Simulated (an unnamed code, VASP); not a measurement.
**One calculation of Si3IrRu, two programs**

```
Si Ru Ir
1.0
     3.25792    0.00000    0.00000
     0.00000    3.25792    0.00000
     0.00000    0.00000    7.38908
Si Ru Ir
3 1 1
Cartesian
  0.0000 0.0000 1.2957
  0.0000 0.0000 6.0934
  0.0000 0.0000 3.6945
  1.6290 1.6290 0.0000
  1.6290 1.6290 3.6945
```

Alike in both runs: functional PBE; k mesh 5 × 5 × 3; occupations gaussian, width 0.2 eV; no spin polarisation.

The unnamed code relaxed the structure, and its values are those at the end. VASP's run is a single point on that final structure, the one shown.

```csv
,VASP,unnamed code
version,VASP 6.6.1,unnamed code
potentials or method,"VASP PAW PBE potentials, release 64 (Si, Ru_sv, Ir_sv_GW)","scalar-relativistic, plane waves, PAW"
plane-wave cutoff (eV),560,420
valence electrons in the cell,45,45
```

```tsv
	VASP	unnamed code	unnamed code less VASP
gap on the k mesh at the Fermi level (eV)	none	none	-
pressure (GPa)	-0.4	0.0	+0.41
rms of the force components (eV/Å)	0.006	0.005	-0.0010
```

A gap of «none» marks a metal or a gap that the smearing closes.

The k mesh is coarse, so the values compare programs but aren't converged. Neither program's run includes spin-orbit coupling.

Run times:

|  | unnamed code | VASP |
| --- | --- | --- |
| wall time | 13 s | not given |
| run on | 1 thread | 1 core |
| processor | AMD EPYC 7R43 (Zen 3) | Intel Xeon Platinum 8259CL (Skylake/Cascade Lake) |
| launch command | `dft run input.yaml --threads 1 --pin off --max-ram 2560MiB --backend cpu --events-out ev --progress --plain --runs-dir out` | `mpirun -np 1 vasp_std > vasp.out` |

Each time is that of a single run on a host shared with other jobs, which can slow it. The unnamed code's time covers its whole relaxation, of 8 steps. The unnamed code was a development build. These times show the scale of the cost.
